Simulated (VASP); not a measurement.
Set up this calculation in VASP 6.6.1, as the native input.

```yaml
Task: relaxation of cell and atoms
Functional: PBE
Potentials_or_basis: VASP PAW PBE potentials, release 64 (Sn_d, S)
Cutoff: 600 eV
k_mesh: 6 × 6 × 4
Occupations: gaussian, width 0.1 eV
Spin: no spin polarisation
Dipole_correction: no
Further_INCAR_settings: ALGO = Normal; EDIFF = 1e-06; IBRION = 2; EDIFFG = -0.04; NSW = 90; ISIF = 3
```

The structure of Sn2S3 lies in POSCAR:

```
Sn2S3
1.0
    4.5014802137      0.0000000000      0.0000000000
   -2.2507401069      3.8983962197      0.0000000000
    0.0000000000      0.0000000000      7.0035720077
Sn S
2 3
Direct
    0.3333333333      0.6666666667      0.2450000000
    0.6666666667      0.3333333333      0.7550000000
    0.0000000000      0.0000000000      0.0000000000
    0.3333333333      0.6666666667      0.6450000000
    0.6666666667      0.3333333333      0.3550000000
```

One way to write it, as run:

INCAR

```
PREC = Accurate ; ENCUT = 600
EDIFF = 1E-6 ; ISMEAR = 0
SIGMA = 0.1 ; LREAL = F
LASPH = T ; NELM = 80
ALGO = Normal ; ISIF = 3
LWAVE = F ; LCHARG = F
GGA = PE ; IBRION = 2
NSW = 90 ; EDIFFG = -0.04
```

KPOINTS

```
Automatic mesh
0
Gamma
  6 6 4
```

Potentials or basis: VASP PAW PBE potentials, release 64 (Sn_d, S).

Command:

```sh
$ cat potpaw_PBE.64/Sn_d/POTCAR potpaw_PBE.64/S/POTCAR > POTCAR
$ mpirun -np 1 vasp_std > vasp.out
```

Results of the run:

```json
{
  "Relaxed volume": "25.08 Å³/atom",
  "Relaxed cell": "a = 3.924 Å, b = 3.924 Å, c = 9.402 Å, α = 90.00°, β = 90.00°, γ = 120.00°",
  "Space group after relaxing (to 0.1 Å)": "P-3m1 (No. 164)",
  "Energy gained by relaxing": "211.2 meV/atom",
  "Ionic steps": "29",
  "Pressure after relaxing": "-0.2 GPa",
  "Largest force after relaxing": "0.039 eV/Å",
  "Band gap on the k mesh": "zero (bands 23 and 24 overlap by 0.34 eV)"
}
```

Caveat: semilocal functionals underestimate gaps, so a narrow gap can read as zero; a cell axis changed by over 15 % at a fixed basis, so the end point is rough; spin-orbit coupling is left out, which moves the levels of the heavy elements; this functional lacks dispersion, which binds the layers, so the pressure and a relaxed spacing across them are unreliable.

It took 13 min on 1 thread of AMD EPYC 9R45 96-Core Processor (Zen 5), with other jobs on the host, peak memory 0.28 GiB.
